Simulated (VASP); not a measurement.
# KBr (Fm-3m) in VASP: a series of runs

Runs on KBr. Level: PBE. Tasks: electric field gradients, single point.

All numbers are computed with VASP 6.6.1; they aren't measurements. Logs are shortened: lines on timing, memory, paths and dates and some standing lists are left out, and cuts for length are marked.

## 1. The cell of the first run

The structure is cubic, space group Fm-3m (No. 225). Conventional cell: a = 6.452 Å, b = 6.452 Å, c = 6.452 Å, α = 90.00°, β = 90.00°, γ = 90.00°. Within 4.2 Å of K (site symmetry m-3m) lie 6 Br at 3.23 Å. Br (site symmetry m-3m) has 6 K at 3.23 Å within 4.2 Å.

## 2. Electric field gradients, PBE (33.57 Å³/atom)

The input, INCAR:

```
SYSTEM = KBr
ALGO     = Normal         ! electronic algorithm
EDIFF    = 1E-8           ! SCF threshold, eV
ENCUT    = 400            ! plane-wave cutoff, eV
GGA      = PE             ! functional
GGA_COMPAT= .FALSE.      
ISIF     = 2              ! what is computed and relaxed
ISMEAR   = -1             ! smearing method
LASPH    = .TRUE.         ! aspherical terms in the spheres
LCHARG   = .FALSE.        ! write CHGCAR
LEFG     = .TRUE.       
LREAL    = .FALSE.        ! projectors in reciprocal space
LWAVE    = .FALSE.        ! write WAVECAR
NBANDS   = 15             ! bands
NELM     = 120            ! most SCF steps
PREC     = Accurate       ! precision mode
SIGMA    = 0.01           ! smearing width, eV
```

The input, KPOINTS:

```
k-points
0
G
  6 6 6
  0 0 0
```

The input, POSCAR:

```
KBr
1.0
    0.0000000000      3.2258590210      3.2258590210
    3.2258590210      0.0000000000      3.2258590210
    3.2258590210      3.2258590210      0.0000000000
K Br
1 1
Direct
    0.0000000000      0.0000000000      0.0000000000
    0.5000000000      0.5000000000      0.5000000000
```

Potentials or basis: VASP PAW PBE potentials, release 64 (K_sv, Br).

Launch:

```sh
> cat potpaw_PBE.64/K_sv/POTCAR potpaw_PBE.64/Br/POTCAR > POTCAR
> mpirun -np 1 vasp_std > vasp.out
```

OUTCAR:

```text
SYSTEM = KBr
   EDIFF = 1E-8
   ENCUT = 400
   GGA = PE
   ISIF = 2
   ISMEAR = -1
   LASPH = .TRUE.
   LREAL = .FALSE.
   NELM = 120
   PREC = Accurate

 ion  position               nearest neighbor table
   1  0.000  0.000  0.000-   2 3.23   2 3.23   2 3.23   2 3.23   2 3.23   2 3.23
   2  0.500  0.500  0.500-   1 3.23   1 3.23   1 3.23   1 3.23   1 3.23   1 3.23

  LATTYP: Found a face centered cubic cell.
 ALAT       =     6.4517180420

  Lattice vectors:

 A1 = (   0.0000000000,   3.2258590210,   3.2258590210)
 A2 = (   3.2258590210,   0.0000000000,   3.2258590210)
 A3 = (   3.2258590210,   3.2258590210,   0.0000000000)

Analysis of symmetry for initial positions (statically):
=====================================================================
 Subroutine PRICEL returns:
 Original cell was already a primitive cell.

 Routine SETGRP: Setting up the symmetry group for a
 face centered cubic supercell.

 Subroutine GETGRP returns: Found 48 space group operations
 (whereof 48 operations were pure point group operations)
 out of a pool of 48 trial point group operations.

The static configuration has the point symmetry O_h .

Analysis of symmetry for dynamics (positions and initial velocities):
=====================================================================
 Subroutine PRICEL returns:
 Original cell was already a primitive cell.

 Routine SETGRP: Setting up the symmetry group for a
 face centered cubic supercell.

 Subroutine GETGRP returns: Found 48 space group operations
 (whereof 48 operations were pure point group operations)
 out of a pool of 48 trial point group operations.

The dynamic configuration has the point symmetry O_h .

 Subroutine INISYM returns: Found 48 space group operations
 (whereof 48 operations are pure point group operations),
 and found     1 'primitive' translations

----------------------------------------------------------------------------------------

                                     Primitive cell

  volume of cell :      67.1377

  direct lattice vectors                    reciprocal lattice vectors
     0.000000000  3.225859021  3.225859021    -0.154997474  0.154997474  0.154997474
     3.225859021  0.000000000  3.225859021     0.154997474 -0.154997474  0.154997474
     3.225859021  3.225859021  0.000000000     0.154997474  0.154997474 -0.154997474

  length of vectors
     4.562053578  4.562053578  4.562053578     0.268463500  0.268463500  0.268463500

  position of ions in fractional coordinates (direct lattice)
     0.000000000  0.000000000  0.000000000
     0.500000000  0.500000000  0.500000000

  ion indices of the primitive-cell ions
   primitive index   ion index
                 1           1
                 2           2

----------------------------------------------------------------------------------------

 KPOINTS: k-points

Automatic generation of k-mesh.
 Grid dimensions read from file:
 generate k-points for:    6    6    6

 Generating k-lattice:

  Cartesian coordinates                     Fractional coordinates (reciprocal lattice)
    -0.025832912  0.025832912  0.025832912     0.166666667  0.000000000  0.000000000
     0.025832912 -0.025832912  0.025832912     0.000000000  0.166666667  0.000000000
     0.025832912  0.025832912 -0.025832912     0.000000000  0.000000000  0.166666667

  Length of vectors
     0.044743917  0.044743917  0.044743917

  Shift w.r.t. Gamma in fractional coordinates (k-lattice)
     0.000000000  0.000000000  0.000000000

 Subroutine IBZKPT returns following result:
 ===========================================

 Found     16 irreducible k-points:

 Following reciprocal coordinates:
            Coordinates               Weight
  0.000000  0.000000  0.000000      1.000000
  0.166667  0.000000  0.000000      8.000000
  0.333333  0.000000  0.000000      8.000000
  0.500000  0.000000  0.000000      4.000000
  0.166667  0.166667  0.000000      6.000000
  0.333333  0.166667  0.000000     24.000000
[... 8 lines left out ...]
 -0.333333  0.333333  0.166667     24.000000
 -0.333333  0.500000  0.166667     12.000000
   k-points           NKPTS =     16   k-points in BZ     NKDIM =     16   number of bands    NBANDS=     15
   number of dos      NEDOS =    301   number of ions     NIONS =      2
   total plane-waves  NPLWV =  27000
   dimension x,y,z NGX =    30 NGY =   30 NGZ =   30
   dimension x,y,z NGXF=    60 NGYF=   60 NGZF=   60
   ions per type =               1   1
   NGX,Y,Z   is equivalent  to a cutoff of  10.93, 10.93, 10.93 a.u.
   NGXF,Y,Z  is equivalent  to a cutoff of  21.86, 21.86, 21.86 a.u.
 SYSTEM =  KBr
   PREC   = accura    normal or accurate (medium, high low for compatibility)
   ISTART =      0    job   : 0-new  1-cont  2-samecut
   ICHARG =      2    charge: 1-file 2-atom 10-const
   ISPIN  =      1    spin polarized calculation?
   LNONCOLLINEAR =      F non collinear calculations
   LSORBIT =      F    spin-orbit coupling
   LASPH  =      T    aspherical Exc in radial PAW
   ENCUT  =  400.0 eV  29.40 Ry    5.42 a.u.   7.44  7.44  7.44*2*pi/ulx,y,z
   NELM   =    120;   NELMIN=  2; NELMDL= -5     # of ELM steps
   EDIFF  = 0.1E-07   stopping-criterion for ELM
   LREAL  =      F    real-space projection
   EDIFFG = 0.1E-06   stopping-criterion for IOM
   NSW    =      0    number of steps for IOM
   IBRION =     -1    ionic relax: 0-MD 1-quasi-New 2-CG
   NFREE  =      0    steps in history (QN), initial steepest desc. (CG)
   ISIF   =      2    stress and relaxation
   ISYM   =      2    0-nonsym 1-usesym 2-fastsym
   POTIM  = 0.5000    time-step for ionic-motion
   TEBEG  =    0.0;   TEEND  =   0.0 temperature during run
   PSTRESS=    0.0 pullay stress
   NELECT =      16.0000    total number of electrons
   NUPDOWN=      -1.0000    fix difference up-down
   EMIN   =  10.00;   EMAX   =-10.00  energy-range for DOS
   EFERMI =   0.00;   METHOD = LEGACY
   ISMEAR =    -1;   SIGMA  =   0.01  broadening in eV -4-tet -1-fermi 0-gaus
   EFERMI_NEDOS =   21; number of points for ismear=-14 and -15
   IALGO  =     38    algorithm
   IMIX   =      4    mixing-type and parameters
     AMIX     =   0.40;   BMIX     =  1.00
     AMIX_MAG =   1.60;   BMIX_MAG =  1.00
  volume/ion in A,a.u.               =      33.57       226.53
  Fermi-wavevector in a.u.,A,eV,Ry     =   1.014985  1.918043 14.016636  1.030194
  Thomas-Fermi vector in A             =   2.148244
   LORBIT       =      0    0 simple, 1 ext, 2 COOP (PROOUT), +10 PAW based schemes
   GGA     = PE    functional components
   LHFCALC =     F    Hartree Fock is set to
   AEXX    =    0.0000 exact exchange contribution
   IVDW    =     0    specifies the selected vdW correction
   LEPSILON=     F    determine dielectric tensor
   LRPA    =     F    only Hartree local field effects (RPA)
 non-spin polarized calculation
  energy-cutoff  :      400.00
  volume of cell :       67.14
 maximum number of plane-waves:      1243
 NGX is ok and might be reduce to    30

 number of electron      15.9999996 magnetization

 Free energy of the ion-electron system (eV)
  ---------------------------------------------------
  ext. energy  EPLUGINS =         0.00000000
  ---------------------------------------------------
  free energy    TOTEN  =        -6.17302911 eV

  energy without entropy =       -6.17302911  energy(sigma->0) =       -6.17302911

 E-fermi :  -1.1410     XC(G=0):  -7.6472

 val. band max:       -1.4545525705   @ k =   0.0000   0.0000   0.0000
 cond. band min:       3.1697517301   @ k =   0.0000   0.0000   0.0000
 fundamental gap:      4.6243043006
 Fermi energy:        -1.1410494503

 k-point     1 :       0.0000    0.0000    0.0000
  band No.  band energies     occupation
      1     -29.0976      2.00000
      2     -13.8371      2.00000
      3     -12.5801      2.00000
      4     -12.5801      2.00000
      5     -12.5801      2.00000
      6      -1.4546      2.00000
      7      -1.4546      2.00000
      8      -1.4546      2.00000
      9       3.1698      0.00000
     10       6.1541      0.00000
     11       6.1541      0.00000
     12       6.1541      0.00000
     13       7.0218      0.00000
     14       7.0218      0.00000
[... 257 lines left out ...]
      2     -13.8043      2.00000
      3     -12.6820      2.00000
      4     -12.6456      2.00000
      5     -12.5061      2.00000
      6      -2.2276      2.00000
      7      -1.9939      2.00000
      8      -1.9462      2.00000
      9       5.1280      0.00000
     10       6.7469      0.00000
     11       7.0136      0.00000
     12       8.0509      0.00000
     13       8.7398      0.00000
     14       9.5636      0.00000
     15      10.2111      0.00000

------------------------ aborting loop because EDIFF is reached ----------------------------------------

  FORCE on cell =-STRESS in cart. coord.  units (eV):
  Direction    XX          YY          ZZ          XY          YZ          ZX
  --------------------------------------------------------------------------------------
  -------------------------------------------------------------------------------------
  Total        0.8768422      0.8768422      0.8768422      0.0000000      0.0000000     -0.0000000
  in kB       20.9250195     20.9250195     20.9250195      0.0000000      0.0000000     -0.0000000
  external PRESSURE =      20.9250195 kB  Pullay stress =       0.0000000 kB

 VOLUME and BASIS-vectors are now :
 -----------------------------------------------------------------------------
  energy-cutoff  :      400.00
  volume of cell :       67.14
      direct lattice vectors                 reciprocal lattice vectors
     0.000000000  3.225859021  3.225859021    -0.154997474  0.154997474  0.154997474
     3.225859021  0.000000000  3.225859021     0.154997474 -0.154997474  0.154997474
     3.225859021  3.225859021  0.000000000     0.154997474  0.154997474 -0.154997474

 POSITION                                       TOTAL-FORCE (eV/Angst)
 -----------------------------------------------------------------------------------
      0.00000      0.00000      0.00000        -0.000000      0.000000      0.000000
      3.22586      3.22586      3.22586         0.000000     -0.000000     -0.000000
 -----------------------------------------------------------------------------------
    total drift:                               -0.000000      0.000000      0.000000

  FREE ENERGIE OF THE ION-ELECTRON SYSTEM (eV)
  ---------------------------------------------------
  free  energy   TOTEN  =        -6.1730291076 eV

  energy  without entropy=       -6.1730291076  energy(sigma->0) =       -6.17302911

 Electric field gradients (V/A^2)
---------------------------------------------------------------------
 ion       V_xx      V_yy      V_zz      V_xy      V_xz      V_yz
---------------------------------------------------------------------
   1      -0.000    -0.000    -0.000     0.001     0.001     0.001
   2      -0.000     0.000    -0.000     0.001     0.001     0.001
---------------------------------------------------------------------

 Electric field gradients after diagonalization (V/A^2)
 (convention: |V_zz| > |V_xx| > |V_yy|)
----------------------------------------------------------------------
 ion       V_xx      V_yy      V_zz     asymmetry (V_yy - V_xx)/ V_zz
----------------------------------------------------------------------
   1      -0.001    -0.001     0.001       0.000
   2      -0.001    -0.001     0.001       0.000
----------------------------------------------------------------------

           NMR quadrupolar parameters

 Cq : quadrupolar parameter    Cq=e*Q*V_zz/h
 eta: asymmetry parameters     (V_yy - V_xx)/ V_zz
 Q  : nuclear electric quadrupole moment in mb (millibarn)
----------------------------------------------------------------------
 ion       Cq(MHz)       eta       Q (mb)
----------------------------------------------------------------------
   1       0.000       0.000       1.000
   2       0.000       0.000       1.000
----------------------------------------------------------------------
```

Wall time 19 s (1 thread of AMD EPYC 7R13 (Zen 3), shared host); peak memory 0.13 GiB.

What came out:

| Quantity | Value |
| --- | --- |
| Free energy | -6.1730 eV |
| Pressure | 2.1 GPa |
| Band gap on the k mesh | 4.62 eV |
| Largest electric field gradient by atom | under 0.05 V/Å² on every atom |

## 3. Single point, PBE

This run uses another cell than the first one, of 35.69 Å³/atom.

The input, POSCAR:

```
KBr
1.0
    0.0000000000      3.2925000000      3.2925000000
    3.2925000000      0.0000000000      3.2925000000
    3.2925000000      3.2925000000      0.0000000000
K Br
1 1
Direct
    0.0000000000      0.0000000000      0.0000000000
    0.5000000000      0.5000000000      0.5000000000
```

The input, INCAR.step1:

```
SYSTEM = KBr
PREC = Accurate
ENCUT = 400
EDIFF = 1E-6
ISMEAR = -1
SIGMA = 0.01
LREAL = .FALSE.
LASPH = .TRUE.
NELM = 120
ALGO = Normal
ISIF = 2
LWAVE = .FALSE.
LCHARG = .TRUE.
GGA = PE
NBANDS = 15
GGA_COMPAT = .FALSE.
NEDOS = 2001
LORBIT = 11
```

The input, KPOINTS.step1:

```
regular mesh
0
G
  6 6 6
  0 0 0
```

The input, INCAR.step2:

```
SYSTEM = KBr
PREC = Accurate
ENCUT = 400
EDIFF = 1E-6
ISMEAR = -5
SIGMA = 0.01
LREAL = .FALSE.
LASPH = .TRUE.
NELM = 120
ALGO = Normal
ISIF = 2
LWAVE = .FALSE.
LCHARG = .FALSE.
GGA = PE
LORBIT = 10
NEDOS = 1001
ICHARG = 11
GGA_COMPAT = .FALSE.
```

The input, KPOINTS.step2:

```
regular mesh
0
G
  9 9 9
  0 0 0
```

Potentials or basis: VASP PAW PBE potentials, release 64 (K_sv, Br).

Launch:

```sh
> cat potpaw_PBE.64/K_sv/POTCAR potpaw_PBE.64/Br/POTCAR > POTCAR
> cp INCAR.step1 INCAR
> cp KPOINTS.step1 KPOINTS
> mpirun -np 1 vasp_std > vasp.out
> cp INCAR.step2 INCAR
> cp KPOINTS.step2 KPOINTS
> mpirun -np 1 vasp_std > vasp.out
```

Run time: 28 s. Hardware: 1 thread of AMD EPYC 7R13 (Zen 3), shared host; peak memory 0.13 GiB.

It converged, with:

```
Valence electrons inside the program's atomic spheres : K 7.56; Br 4.91
```

Levels at points of the mesh, in eV from the valence-band top:
```
           k point  band 6  band 7  band 8  band 9  band 10  band 11
(0.00, 0.00, 0.00)    0.00    0.00    0.00    4.45     7.61     7.61
```
